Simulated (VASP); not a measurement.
# Si (P6_3/mmc) in VASP: further runs, part 2 of 2

VASP 6.6.1.

## 4. Single point, LDA

This run uses another cell than the first one, of 13.79 Å³/atom.

File INCAR:

```
SYSTEM = Si
ALGO     = Normal         ! electronic algorithm
EDIFF    = 1E-6           ! SCF threshold, eV
ENCUT    = 500            ! plane-wave cutoff, eV
GGA_COMPAT= .FALSE.      
ISIF     = 2              ! what is computed and relaxed
ISMEAR   = 0              ! smearing method
LASPH    = .TRUE.         ! aspherical terms in the spheres
LCHARG   = .TRUE.         ! write CHGCAR
LELF     = .TRUE.         ! ELF
LREAL    = .FALSE.        ! projectors in reciprocal space
LVHAR    = .TRUE.       
LWAVE    = .FALSE.        ! write WAVECAR
NBANDS   = 11             ! bands
NELM     = 120            ! most SCF steps
PREC     = Accurate       ! precision mode
SIGMA    = 0.1            ! smearing width, eV
```

File KPOINTS:

```
k-points
0
G
  21 21 10
  0 0 0
```

File POSCAR:

```
Si
1.0
    2.6588560475      0.0000000000      0.0000000000
   -1.3294280238      2.3026368822      0.0000000000
    0.0000000000      0.0000000000      4.5043158128
Si
2
Direct
    0.3333333333      0.6666666667      0.2500000000
    0.6666666667      0.3333333333      0.7500000000
```

Potentials or basis: VASP PAW LDA potentials, release 64 (Si).

The run is started by

```bash
$ cat potpaw_LDA.64/Si/POTCAR > POTCAR
$ mpirun -np 1 vasp_std > vasp.out
```

OUTCAR:

```text
SYSTEM = Si
   EDIFF = 1E-6
   ENCUT = 500
   ISIF = 2
   ISMEAR = 0
   LASPH = .TRUE.
   LREAL = .FALSE.
   NELM = 120
   PREC = Accurate

 ion  position               nearest neighbor table
   1  0.333  0.667  0.250-   2 2.73   2 2.73   2 2.73   2 2.73   2 2.73   2 2.73
   2  0.667  0.333  0.750-   1 2.73   1 2.73   1 2.73   1 2.73   1 2.73   1 2.73

  LATTYP: Found a hexagonal cell.
 ALAT       =     2.6588560475
 C/A-ratio  =     1.6940803610

  Lattice vectors:

 A1 = (   2.6588560475,   0.0000000000,   0.0000000000)
 A2 = (  -1.3294280238,   2.3026368822,   0.0000000000)
 A3 = (   0.0000000000,   0.0000000000,   4.5043158128)

Analysis of symmetry for initial positions (statically):
=====================================================================
 Subroutine PRICEL returns:
 Original cell was already a primitive cell.

 Routine SETGRP: Setting up the symmetry group for a
 hexagonal supercell.

 Subroutine GETGRP returns: Found 24 space group operations
 (whereof 12 operations were pure point group operations)
 out of a pool of 24 trial point group operations.

The static configuration has the point symmetry D_3d.
 The point group associated with its full space group is D_6h.

Analysis of symmetry for dynamics (positions and initial velocities):
=====================================================================
 Subroutine PRICEL returns:
 Original cell was already a primitive cell.

 Routine SETGRP: Setting up the symmetry group for a
 hexagonal supercell.

 Subroutine GETGRP returns: Found 24 space group operations
 (whereof 12 operations were pure point group operations)
 out of a pool of 24 trial point group operations.

The dynamic configuration has the point symmetry D_3d.
 The point group associated with its full space group is D_6h.

 Subroutine INISYM returns: Found 24 space group operations
 (whereof 12 operations are pure point group operations),
 and found     1 'primitive' translations

----------------------------------------------------------------------------------------

                                     Primitive cell

  volume of cell :      27.5771

  direct lattice vectors                    reciprocal lattice vectors
     2.658856048  0.000000000  0.000000000     0.376101595  0.217142357  0.000000000
    -1.329428024  2.302636882  0.000000000     0.000000000  0.434284714  0.000000000
     0.000000000  0.000000000  4.504315813     0.000000000  0.000000000  0.222009300

  length of vectors
     2.658856048  2.658856048  4.504315813     0.434284714  0.434284714  0.222009300

  position of ions in fractional coordinates (direct lattice)
     0.333333333  0.666666667  0.250000000
     0.666666667  0.333333333  0.750000000

  ion indices of the primitive-cell ions
   primitive index   ion index
                 1           1
                 2           2

----------------------------------------------------------------------------------------

 KPOINTS: k-points

Automatic generation of k-mesh.
 Grid dimensions read from file:
 generate k-points for:   21   21   10

 Generating k-lattice:

  Cartesian coordinates                     Fractional coordinates (reciprocal lattice)
[... 39 lines left out ...]
  0.142857  0.095238  0.000000     12.000000
  0.190476  0.095238  0.000000     12.000000
 [... further k-points ...]
   k-points           NKPTS =    288   k-points in BZ     NKDIM =    288   number of bands    NBANDS=     11
   number of dos      NEDOS =    301   number of ions     NIONS =      2
   total plane-waves  NPLWV =  14400
   dimension x,y,z NGX =    20 NGY =   20 NGZ =   36
   dimension x,y,z NGXF=    40 NGYF=   40 NGZF=   72
   ions per type =               2
   NGX,Y,Z   is equivalent  to a cutoff of  12.51, 12.51, 13.29 a.u.
   NGXF,Y,Z  is equivalent  to a cutoff of  25.01, 25.01, 26.57 a.u.
 SYSTEM =  Si
   PREC   = accura    normal or accurate (medium, high low for compatibility)
   ISTART =      0    job   : 0-new  1-cont  2-samecut
   ICHARG =      2    charge: 1-file 2-atom 10-const
   ISPIN  =      1    spin polarized calculation?
   LNONCOLLINEAR =      F non collinear calculations
   LSORBIT =      F    spin-orbit coupling
   LASPH  =      T    aspherical Exc in radial PAW
   ENCUT  =  500.0 eV  36.75 Ry    6.06 a.u.   4.85  4.85  8.21*2*pi/ulx,y,z
   NELM   =    120;   NELMIN=  2; NELMDL= -5     # of ELM steps
   EDIFF  = 0.1E-05   stopping-criterion for ELM
   LREAL  =      F    real-space projection
   EDIFFG = 0.1E-04   stopping-criterion for IOM
   NSW    =      0    number of steps for IOM
   IBRION =     -1    ionic relax: 0-MD 1-quasi-New 2-CG
   NFREE  =      0    steps in history (QN), initial steepest desc. (CG)
   ISIF   =      2    stress and relaxation
   ISYM   =      2    0-nonsym 1-usesym 2-fastsym
   POTIM  = 0.5000    time-step for ionic-motion
   TEBEG  =    0.0;   TEEND  =   0.0 temperature during run
   PSTRESS=    0.0 pullay stress
   NELECT =       8.0000    total number of electrons
   NUPDOWN=      -1.0000    fix difference up-down
   EMIN   =  10.00;   EMAX   =-10.00  energy-range for DOS
   EFERMI =   0.00;   METHOD = LEGACY
   ISMEAR =     0;   SIGMA  =   0.10  broadening in eV -4-tet -1-fermi 0-gaus
   EFERMI_NEDOS =   21; number of points for ismear=-14 and -15
   IALGO  =     38    algorithm
   IMIX   =      4    mixing-type and parameters
     AMIX     =   0.40;   BMIX     =  1.00
     AMIX_MAG =   1.60;   BMIX_MAG =  1.00
  volume/ion in A,a.u.               =      13.79        93.05
  Fermi-wavevector in a.u.,A,eV,Ry     =   1.083732  2.047956 15.979695  1.174474
  Thomas-Fermi vector in A             =   2.219805
   LORBIT       =      0    0 simple, 1 ext, 2 COOP (PROOUT), +10 PAW based schemes
   GGA     = CA    functional components
   LHFCALC =     F    Hartree Fock is set to
   AEXX    =    0.0000 exact exchange contribution
   IVDW    =     0    specifies the selected vdW correction
   LEPSILON=     F    determine dielectric tensor
   LRPA    =     F    only Hartree local field effects (RPA)
 non-spin polarized calculation
 Gauss-broadening in eV      SIGMA  =   0.10
  energy-cutoff  :      500.00
  volume of cell :       27.58
 maximum number of plane-waves:       717
 NGX is ok and might be reduce to    20

 number of electron       8.0000001 magnetization

 Free energy of the ion-electron system (eV)
  ---------------------------------------------------
  ext. energy  EPLUGINS =         0.00000000
  ---------------------------------------------------
  free energy    TOTEN  =       -11.08335095 eV

  energy without entropy =      -11.07945178  energy(sigma->0) =      -11.08140136

 E-fermi :  10.7853     XC(G=0): -11.4595

 val. band max:       10.7717657040   @ k =   0.3810   0.1429   0.1000
 cond. band min:      10.7891496867   @ k =   0.3333   0.2381   0.3000
 fundamental gap:      0.0173839826
 Fermi energy:        10.7852592011

 k-point     1 :       0.0000    0.0000    0.0000
  band No.  band energies     occupation
      1      -4.0677      2.00000
      2       2.5210      2.00000
      3       3.4109      2.00000
      4      19.8173      0.00000
      5      19.8173      0.00000
      6      21.1094      0.00000
      7      21.1094      0.00000
      8      21.5154      0.00000
      9      21.8206      0.00000
     10      24.2958      0.00000
     11      24.9232      0.00000
[... 309 lines left out ...]
 k-point    24 :       0.1905    0.0952    0.0000
  band No.  band energies     occupation
      1      -2.3392      2.00000
      2       4.2168      2.00000
      3       5.0450      2.00000
      4      11.3865      0.00000
      5      13.7607      0.00000
      6      17.2579      0.00000
      7      18.1286      0.00000
      8      19.2838      0.00000
      9      21.0244      0.00000
     10      21.5025      0.00000
     11      23.9723      0.00000

 [... further k-points ...]

------------------------ aborting loop because EDIFF is reached ----------------------------------------

  FORCE on cell =-STRESS in cart. coord.  units (eV):
  Direction    XX          YY          ZZ          XY          YZ          ZX
  --------------------------------------------------------------------------------------
  -------------------------------------------------------------------------------------
  Total        0.0098639      0.0098639      0.0158601     -0.0000000     -0.0000000      0.0000000
  in kB        0.5730733      0.5730733      0.9214434     -0.0000000     -0.0000000      0.0000000
  external PRESSURE =       0.6891966 kB  Pullay stress =       0.0000000 kB

 VOLUME and BASIS-vectors are now :
 -----------------------------------------------------------------------------
  energy-cutoff  :      500.00
  volume of cell :       27.58
      direct lattice vectors                 reciprocal lattice vectors
     2.658856048  0.000000000  0.000000000     0.376101595  0.217142357  0.000000000
    -1.329428024  2.302636882  0.000000000     0.000000000  0.434284714  0.000000000
     0.000000000  0.000000000  4.504315813     0.000000000  0.000000000  0.222009300

 POSITION                                       TOTAL-FORCE (eV/Angst)
 -----------------------------------------------------------------------------------
     -0.00000      1.53509      1.12608        -0.000000     -0.000000      0.000000
      1.32943      0.76755      3.37824         0.000000      0.000000      0.000000
 -----------------------------------------------------------------------------------
    total drift:                                0.000000     -0.000000      0.000000

  FREE ENERGIE OF THE ION-ELECTRON SYSTEM (eV)
  ---------------------------------------------------
  free  energy   TOTEN  =       -11.0833509453 eV

  energy  without entropy=      -11.0794517836  energy(sigma->0) =      -11.08140136
```

Wall time 42 s (1 thread of Intel Xeon 8481C, shared host); peak memory 0.17 GiB.

Results:

```
Free energy            : -11.0834 eV
Pressure               : 0.1 GPa
Band gap on the k mesh : zero (bands 4 and 5 overlap by 12.76 eV)
```

## 5. Single point, LDA

File INCAR:

```
  ALGO = Normal
  EDIFF = 1E-6
  ENCUT = 500
  GGA = CA
  GGA_COMPAT = F
  ISIF = 2
  ISMEAR = 0
  LASPH = T
  LCHARG = T
  LELF = T
  LREAL = F
  LVHAR = T
  LWAVE = F
  NBANDS = 11
  NELM = 120
  PREC = Accurate
  SIGMA = 0.1
```

File KPOINTS:

```
k-points
0
Gamma
  21 21 10
```

File POSCAR:

```
Si
1.0
    2.2944981969      0.0000000000      0.0000000000
   -1.1472490984      1.9870937275      0.0000000000
    0.0000000000      0.0000000000      3.9157965049
Si
2
Direct
    0.3333333333      0.6666666667      0.2500000000
    0.6666666667      0.3333333333      0.7500000000
```

Potentials or basis: VASP PAW LDA potentials, release 64 (Si).

The run is started by

```bash
$ cat potpaw_LDA.64/Si/POTCAR > POTCAR
$ mpirun -np 1 vasp_std > vasp.out
```

OUTCAR:

```text
EDIFF = 1E-6
   ENCUT = 500
   GGA = CA
   ISIF = 2
   ISMEAR = 0
   LASPH = T
   LREAL = F
   NELM = 120
   PREC = Accurate

 ion  position               nearest neighbor table
   1  0.333  0.667  0.250-   2 2.36   2 2.36   2 2.36   2 2.36   2 2.36   2 2.36
   2  0.667  0.333  0.750-   1 2.36   1 2.36   1 2.36   1 2.36   1 2.36   1 2.36

  LATTYP: Found a hexagonal cell.
 ALAT       =     2.2944981969
 C/A-ratio  =     1.7066025636

  Lattice vectors:

 A1 = (   2.2944981969,   0.0000000000,   0.0000000000)
 A2 = (  -1.1472490984,   1.9870937275,   0.0000000000)
 A3 = (   0.0000000000,   0.0000000000,   3.9157965049)

Analysis of symmetry for initial positions (statically):
=====================================================================
 Subroutine PRICEL returns:
 Original cell was already a primitive cell.

 Routine SETGRP: Setting up the symmetry group for a
 hexagonal supercell.

 Subroutine GETGRP returns: Found 24 space group operations
 (whereof 12 operations were pure point group operations)
 out of a pool of 24 trial point group operations.
[... 174 lines left out ...]
  band No.  band energies     occupation
      1      -1.6778      2.00000
      2       7.1284      2.00000
      3       7.8076      2.00000
      4      30.1871      0.00000
      5      30.6823      0.00000
      6      30.6823      0.00000
      7      31.0626      0.00000
      8      31.0626      0.00000
      9      34.1369      0.00000
     10      36.4246      0.00000
     11      37.3928      0.00000
[... 309 lines left out ...]
 k-point    24 :       0.1905    0.0952    0.0000
  band No.  band energies     occupation
      1       0.6201      2.00000
      2       9.2637      2.00000
      3       9.9074      2.00000
      4      18.8722      0.00000
      5      21.9004      0.00000
      6      26.8726      0.00000
      7      27.3990      0.00000
      8      30.3689      0.00000
      9      30.3996      0.00000
     10      31.5718      0.00000
     11      35.2052      0.00000

 [... further k-points ...]

------------------------ aborting loop because EDIFF is reached ----------------------------------------

  FORCE on cell =-STRESS in cart. coord.  units (eV):
  Direction    XX          YY          ZZ          XY          YZ          ZX
  --------------------------------------------------------------------------------------
  -------------------------------------------------------------------------------------
  Total       12.5585476     12.5585476     12.5763538      0.0000000      0.0000000      0.0000000
  in kB     1126.9997257   1126.9997258   1128.5976512      0.0000000      0.0000000      0.0000000
  external PRESSURE =    1127.5323676 kB  Pullay stress =       0.0000000 kB

 VOLUME and BASIS-vectors are now :
 -----------------------------------------------------------------------------
  energy-cutoff  :      500.00
  volume of cell :       17.85
      direct lattice vectors                 reciprocal lattice vectors
     2.294498197  0.000000000  0.000000000     0.435825141  0.251623762  0.000000000
    -1.147249098  1.987093728  0.000000000     0.000000000  0.503247525  0.000000000
     0.000000000  0.000000000  3.915796505     0.000000000  0.000000000  0.255375886

 POSITION                                       TOTAL-FORCE (eV/Angst)
 -----------------------------------------------------------------------------------
     -0.00000      1.32473      0.97895         0.000000      0.000000      0.000000
      1.14725      0.66236      2.93685        -0.000000     -0.000000      0.000000
 -----------------------------------------------------------------------------------
    total drift:                                0.000000     -0.000000     -0.000000

  FREE ENERGIE OF THE ION-ELECTRON SYSTEM (eV)
  ---------------------------------------------------
  free  energy   TOTEN  =        -8.7933445624 eV

  energy  without entropy=       -8.7910200684  energy(sigma->0) =       -8.79218232
```

OSZICAR:

```text
N       E                     dE             d eps       ncg     rms          rms(c)
DAV:   1     0.732761631149E+01    0.73276E+01   -0.37539E+03  6400   0.625E+02
DAV:   2    -0.854673188696E+01   -0.15874E+02   -0.15158E+02  8257   0.959E+01
DAV:   3    -0.892298468653E+01   -0.37625E+00   -0.37462E+00  8161   0.114E+01
DAV:   4    -0.892376700132E+01   -0.78231E-03   -0.78225E-03  7688   0.652E-01
DAV:   5    -0.892376843956E+01   -0.14382E-05   -0.14379E-05  8094   0.256E-02    0.977E+00
DAV:   6    -0.884157566883E+01    0.82193E-01   -0.72986E-03  7134   0.486E-01    0.548E+00
DAV:   7    -0.879386092693E+01    0.47715E-01   -0.14113E-02  6890   0.677E-01    0.257E-01
DAV:   8    -0.879335153096E+01    0.50940E-03   -0.23048E-04  8755   0.104E-01    0.524E-02
DAV:   9    -0.879334503477E+01    0.64962E-05   -0.36578E-06  7708   0.125E-02    0.518E-03
DAV:  10    -0.879334456238E+01    0.47239E-06   -0.67497E-07  5167   0.433E-03
   1 F= -.87933446E+01 E0= -.87921823E+01  d E =-.232449E-02
```

It took 26 s on 1 thread of Intel Xeon 8481C, shared host; peak memory 0.15 GiB.

Results:

| Item | Value |
| --- | --- |
| Free energy | -8.7933 eV |
| Pressure | 112.8 GPa |
| Band gap on the k mesh | zero (bands 4 and 5 overlap by 15.95 eV) |

Stress tensor (GPa, compression positive):
```
112.70   0.00   0.00
  0.00 112.70   0.00
  0.00   0.00 112.86
```

Levels at points of the mesh, in eV from the Fermi level:
| k point | band 2 | band 3 | band 4 | band 5 | band 6 | band 7 |
| --- | --- | --- | --- | --- | --- | --- |
| (0.00, 0.00, 0.00) | -10.62 | -9.94 | 12.44 | 12.93 | 12.93 | 13.31 |
| (0.00, 0.00, 0.50) | -17.09 | 0.53 | 0.53 | 13.93 | 13.93 | 13.93 |

Caveat: the cell stands under pressure.

## 6. Relaxation of cell and atoms, LDA, target pressure 150 GPa, at which the enthalpy is minimised

This run uses another cell than the first one, of 8.36 Å³/atom.

File INCAR:

```
ALGO     = Normal         # electronic algorithm
EDIFF    = 1E-7           # SCF threshold, eV
EDIFFG   = -0.004         # ionic threshold
ENCUT    = 500            # plane-wave cutoff, eV
GGA_COMPAT= F            
IBRION   = 2              # ionic algorithm
ISIF     = 3              # what is computed and relaxed
ISMEAR   = 0              # smearing method
LASPH    = T              # aspherical terms in the spheres
LCHARG   = F              # write CHGCAR
LREAL    = F              # projectors in reciprocal space
LWAVE    = F              # write WAVECAR
NELM     = 120            # most SCF steps
NELMIN   = 4            
NSW      = 70             # ionic steps
PREC     = Accurate       # precision mode
PSTRESS  = 1500.0       
SIGMA    = 0.1            # smearing width, eV
```

KPOINTS is that of step 5.

File POSCAR:

```
Si
1.0
    2.2462194442      0.0000000000      0.0000000000
   -1.1231097221      1.9452831011      0.0000000000
    0.0000000000      0.0000000000      3.8251304355
Si
2
Direct
    0.3333333333      0.6666666667      0.2500000000
    0.6666666667      0.3333333333      0.7500000000
```

Potentials or basis: VASP PAW LDA potentials, release 64 (Si).

The run is started by

```bash
$ cat potpaw_LDA.64/Si/POTCAR > POTCAR
$ mpirun -np 1 vasp_std > vasp.out
```

Wall time 28 s (1 thread of Intel Xeon 8481C, shared host); peak memory 0.14 GiB.

Results (log left out):

```yaml
Free_energy: -7.8711 eV
Relaxed_volume: 8.36 Å³/atom
Relaxed_cell: a = 2.247 Å, b = 2.247 Å, c = 3.826 Å, α = 90.00°, β = 90.00°, γ = 120.00°
Space_group_after_relaxing_to_0.1_Å: P6_3/mmc (No. 194)
Energy_change_on_relaxing_the_run_minimises_the_enthalpy: -3.8 meV/atom
Ionic_steps: 3
Pressure_after_relaxing: 150.0 GPa
Band_gap_on_the_k_mesh: zero (bands 4 and 5 overlap by 16.21 eV)
```

Stress tensor (GPa, compression positive):
```
149.95   0.00   0.00
  0.00 149.95   0.00
  0.00   0.00 150.05
```

Step by step:
| step | energy change (eV) | largest force (eV/Å) | pressure (GPa) | volume (Å³) |
| --- | --- | --- | --- | --- |
| 1 | 0.0000 | 0.0000 | 150.29 | 16.71 |
| 2 | -0.0343 | 0.0000 | 148.92 | 16.75 |
| 3 | -0.0075 | 0.0000 | 149.99 | 16.72 |

Final structure:
```
Si
1.0
     2.24652    0.00000    0.00000
    -1.12326    1.94555    0.00000
     0.00000    0.00000    3.82594
Si
2
Direct
  0.33333 0.66667 0.25000
  0.66667 0.33333 0.75000
```

Levels at points of the mesh, in eV from the Fermi level:
```
           k point  band 1  band 2  band 3  band 4  band 5  band 6  band 7  band 8
(0.00, 0.00, 0.00)  -20.17  -11.11  -10.14   12.79   13.29   13.29   13.95   13.95
(0.00, 0.00, 0.50)  -17.73  -17.73    0.61    0.61   14.28   14.28   14.28   14.28
```

Caveat: the cell is relaxed towards a set pressure, so the run minimises the enthalpy, not the energy.

## 7. Summary

```tsv
task	cell	gap on the mesh (eV)	pressure (GPa)
single point	a = 2.294, b = 2.294, c = 3.916 Å, angles 90.0, 90.0, 120.0°, 2 atoms	none	112.8
single point	a = 2.432, b = 2.432, c = 4.154 Å, angles 90.0, 90.0, 120.0°, 2 atoms	none	45.2
single point	a = 2.659, b = 2.659, c = 4.504 Å, angles 90.0, 90.0, 120.0°, 2 atoms	none	0.1
relaxation of cell and atoms	relaxed to 150 GPa from a = 2.246, b = 2.246, c = 3.825 Å, angles 90.0, 90.0, 120.0°, 2 atoms	none	150.0
```

Alike in all rows: level LDA; potentials or basis VASP PAW LDA potentials, release 64 (Si); no spin polarisation; k mesh 21 × 21 × 10; cutoff (eV) 500; smearing gaussian 0.1 eV.

Caveats: the cell stands under pressure (at least some runs); the cell is relaxed towards a set pressure, so the run minimises the enthalpy, not the energy (at least some runs).

Total energies depend on the potentials used, so only differences within one code and one set of settings carry meaning.

The gap in the log of VASP goes by the Fermi energy; the results here count the filled bands.